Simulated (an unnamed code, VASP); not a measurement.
## One calculation of HCl, two programs

```
H Cl
1.0
     0.00000    2.73750    2.73750
     2.73750    0.00000    2.73750
     2.73750    2.73750    0.00000
H Cl
1 1
Cartesian
  0.0000 0.0000 0.0000
  2.7375 2.7375 2.7375
```

Alike in both runs: task relaxation of cell and atoms; functional PBEsol; k mesh 6 × 6 × 6; occupations gaussian, width 0.1 eV; no spin polarisation.

|  | VASP | unnamed code |
| --- | --- | --- |
| version | VASP 6.6.1 | unnamed code |
| potentials or method | VASP PAW PBE potentials, release 64 (H, Cl), cutoff 600 eV | scalar-relativistic, plane waves, PAW |
| valence electrons in the cell | 8 | 8 |

VASP gave:

| Property | Result |
| --- | --- |
| gap on the k mesh at the Fermi level, each at its own relaxed structure (eV) | none |
| relaxed volume (Å³/atom) | 11.07 |
| relaxed cell length with the largest relative difference (Å) | 3.152 |

Q: Which values does the unnamed code return?

A: gap on the k mesh at the Fermi level, each at its own relaxed structure (eV): none; relaxed volume (Å³/atom): 11.07; relaxed cell length with the largest relative difference (Å): 3.151.

VASP's potentials were made for PBE, not for PBEsol. A gap of «none» marks a metal or a gap that the smearing closes.

Noted on VASP's run: the volume moved by over 15 %.

Time and hardware:

|  | VASP | unnamed code |
| --- | --- | --- |
| wall time | not given | 3.1 s |
| run on | 1 core | 1 thread |
| processor | Intel Xeon 8259CL | Arm Neoverse V2 |
| launch command | `mpirun -np 1 vasp_std > vasp.out` | `dft run input.yaml --threads 1 --pin off --max-ram 2560MiB --backend cpu --events-out ev --progress --plain --runs-dir out` |

Each time is that of a single run on a shared host, so it is rough. The unnamed code's time covers its whole relaxation, of 7 steps. The unnamed code was a development build. These times show the scale of the cost.
